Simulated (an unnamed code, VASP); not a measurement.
# SrTiO3: VASP beside the unnamed code

```
Sr Ti O
1.0
    -2.75891    2.75891    3.91361
     2.75891   -2.75891    3.91361
     2.75891    2.75891   -3.91361
Sr Ti O
2 2 6
Direct
  0.75000 0.25000 0.50000
  0.25000 0.75000 0.50000
  0.00000 0.00000 0.00000
  0.50000 0.50000 0.00000
  0.23310 0.73310 0.96620
  0.73310 0.76690 0.50000
  0.26690 0.23310 0.50000
  0.75000 0.75000 0.00000
  0.76690 0.26690 0.03380
  0.25000 0.25000 0.00000
```

Alike in both runs: task single point; functional PBE; k mesh 6 × 6 × 6; non-collinear spin, spin-orbit coupling.

```csv
,VASP,unnamed code
version,VASP 6.6.1,unnamed code
potentials or method,"VASP PAW PBE potentials, release 64 (Sr_sv, Ti_sv, O)","plane waves, PAW"
plane-wave cutoff (eV),520,420
occupations,"gaussian, width 0.01 eV",fixed
valence electrons in the cell,80,80
```

The unnamed code gave:

```
pressure (GPa)                     : 4.0
rms of the force components (eV/Å) : 0.010
```

Task: Which values does VASP return?

Result: Pressure (GPa): 4.7; rms of the force components (eV/Å): 0.009.

Atom by atom the forces differ by 0.001 eV/Å (rms over components).

How long it took:

- unnamed code: 26 s of wall time on 4 threads of an Arm Neoverse V2, started by `dft run input.yaml --threads 4 --pin off --max-ram 6451MiB --backend cpu --events-out ev --progress --plain --runs-dir out`.

Each time is that of a single run on a host shared with other jobs, which can slow it. A run may also have computed things that aren't shown. The unnamed code was a development build.
